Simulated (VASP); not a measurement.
Runs of VASP 6.6.1 on Ag. The structure is that of space group Fm-3m (No. 225), or close to it. The cells are those of the table. 

| cell | gap on the mesh (eV) | pressure (GPa) |
| --- | --- | --- |
| a = 2.776, b = 2.776, c = 2.658 Å, angles 61.4, 61.4, 57.2°, 1 atom | none | (b) |
| a = 3.005 Å, angles 60.0°, 1 atom | none | (a) |
| a = 2.774 Å, angles 60.0°, 1 atom | none | 21.2 |
| a = 2.658 Å, angles 60.0°, 1 atom | none | 58.7 |
| a = 3.063, b = 3.063, c = 3.005 Å, angles 60.6, 60.6, 58.7°, 1 atom | none | -9.8 |

Alike in all rows: task single point; level r2SCAN; potentials or basis VASP PAW PBE potentials, release 64 (Ag); no spin polarisation; k mesh 20 × 20 × 20; cutoff (eV) 520; smearing gaussian 0.15 eV.

Task: Fill in the values left out.

Result: (a) -8.0; (b) 32.2.

Caveats: the PAW data sets were made with another functional, which shifts forces and pressure a little; the cell stands under tension (at least some runs); the cell stands under pressure (at least some runs); the stress differs along the axes, from 27 to 35 GPa (at least some runs).

A k mesh can miss the band edges, and the runs leave out spin-orbit coupling on Ag.

A gap of «none» marks levels without a gap at the run's occupations.

Run times: 5 timed runs behind this (r2SCAN single point) needed 79 s to 5.2 min of wall time each (median 88 s), on one MPI rank of Intel Xeon Platinum 8488C (Sapphire Rapids) or virtual AMD Turin. Launch command: `mpirun -np 1 vasp_std > vasp.out`. The hosts were shared with other jobs, which can slow a run.
